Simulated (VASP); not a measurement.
A run of VASP 6.6.1 is set up as follows.

The input INCAR:

```
SYSTEM = CmSb
PREC = Accurate ; ENCUT = 520
EDIFF = 1E-7 ; ISMEAR = 0
SIGMA = 0.05 ; LREAL = .False.
LASPH = .True. ; NELM = 150
ALGO = Fast ; ISIF = 2
LWAVE = .False. ; LCHARG = .False.
ISPIN = 2 ; MAGMOM = 7 7 0 0
LORBIT = 11 ; LMAXMIX = 6
LDAU = .True. ; LDAUTYPE = 2
LDAUL = 3 -1 ; LDAUU = 4 0
LDAUJ = 0 0 ; LDAUPRINT = 1
GGA = PE ; NBANDS = 35
```

The input KPOINTS:

```
Automatic mesh
0
Gamma
  4 4 4
  0 0 0
```

File POSCAR:

```
CmSb
1.0
    2.2372850144     -5.9121056555      0.0000000000
    2.2372850144      5.9121056555      0.0000000000
    0.0000000000      0.0000000000      4.4090635976
Cm Sb
2 2
Direct
    0.8547500000      0.1452500000      0.2500000000
    0.1452500000      0.8547500000      0.7500000000
    0.5640000000      0.4360000000      0.2500000000
    0.4360000000      0.5640000000      0.7500000000
```

Potentials or basis: VASP PAW PBE potentials, release 64 (Cm, Sb).

Launch:

```sh
$ cat potpaw_PBE.64/Cm/POTCAR potpaw_PBE.64/Sb/POTCAR > POTCAR
$ mpirun -np 1 vasp_std > vasp.out
```

Question: What does it give for the pressure?

Answer: 3.8 GPa.

Question: Estimate the net moment.

Answer: 14.59 μB per cell.

Question: Predict the largest force.

Answer: 3.909 eV/Å.

Stress tensor (GPa, compression positive):
```
-2.10  0.00  0.00
 0.00  2.54  0.00
 0.00  0.00 10.97
```

Caveat: the k points lie up to 0.38 Å⁻¹ apart; the magnetic or orbital state may not be the lowest; the U is typed as a test and isn't derived for this compound; forces of over 1 eV/Å act on the atoms, so gaps and moduli don't describe the material at rest.

Time and hardware: the PBE+U single point behind this (4 atoms in its input) took 15 min of wall time on one MPI rank of Intel Xeon Platinum 8259CL (Skylake/Cascade Lake). The host was shared, so the time is rough.
